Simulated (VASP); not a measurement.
Here is a VASP 6.6.1 calculation.

The input POSCAR:

```
SiC
1.0
    3.0760000000      0.0000000000      0.0000000000
   -1.5380000000      2.6638941420      0.0000000000
    0.0000000000      0.0000000000      5.0480000000
Si C
2 2
Direct
    0.3333333333      0.6666666667      0.0000000000
    0.6666666667      0.3333333333      0.5000000000
    0.3333333333      0.6666666667      0.3850000000
    0.6666666667      0.3333333333      0.8850000000
```

File INCAR.step1:

```
PREC = Accurate
ENCUT = 660
ISMEAR = 0
SIGMA = 0.01
LREAL = F
LASPH = T
NELM = 120
GGA = PE
ALGO = Normal
EDIFF = 1E-5
LWAVE = T
LCHARG = F
GGA_COMPAT = F
IBRION = 2
ISIF = 3
EDIFFG = -0.005
NELMIN = 4
NSW = 100
```

INCAR.step2

```
PREC = Accurate
ENCUT = 660
EDIFF = 1E-7
ISMEAR = 0
SIGMA = 0.01
LREAL = F
LASPH = T
NELM = 120
ALGO = Normal
ISIF = 3
LWAVE = F
LCHARG = F
METAGGA = R2SCAN
LMIXTAU = T
IBRION = 2
NSW = 100
EDIFFG = -0.003
ISTART = 1
GGA_COMPAT = F
NELMIN = 4
```

Contents of KPOINTS:

```
Automatic mesh
0
Gamma
  14 14 8
```

Potentials or basis: VASP PAW PBE potentials, release 64 (Si, C).

The run is started by

```sh
$ cat potpaw_PBE.64/Si/POTCAR potpaw_PBE.64/C/POTCAR > POTCAR
$ cp INCAR.step1 INCAR
$ mpirun -np 1 vasp_std > vasp.out
$ cp INCAR.step2 INCAR
$ mpirun -np 1 vasp_std > vasp.out
```

Q: Predict the space group after relaxing (to 0.1 Å).

A: P6_3mc (No. 186).

Q: What does it give for the relaxed cell?

A: a = 3.073 Å, b = 3.073 Å, c = 5.045 Å, α = 90.00°, β = 90.00°, γ = 120.00°.

Q: Estimate the relaxed volume.

A: 10.32 Å³/atom.

Step by step:
| step | energy change (eV) | largest force (eV/Å) | pressure (GPa) | volume (Å³) |
| --- | --- | --- | --- | --- |
| 1 | 0.0000 | 0.7707 | -0.22 | 41.36 |
| 2 | -0.0060 | 0.6968 | 0.22 | 41.28 |
| 3 | -0.0345 | 0.0563 | -0.26 | 41.32 |
| 4 | -0.0368 | 0.0158 | 0.30 | 41.22 |
| 5 | -0.0370 | 0.0016 | 0.17 | 41.24 |
| 6 | -0.0370 | 0.0007 | -0.13 | 41.30 |
| 7 | -0.0371 | 0.0003 | 0.00 | 41.27 |

Caveat: the PAW data sets were made with another functional, which shifts forces and pressure a little.

The r2SCAN cell relaxation behind this (4 atoms in its input) took 45 min on one MPI rank of Intel Xeon 8259CL. The host was shared, so the time is rough.
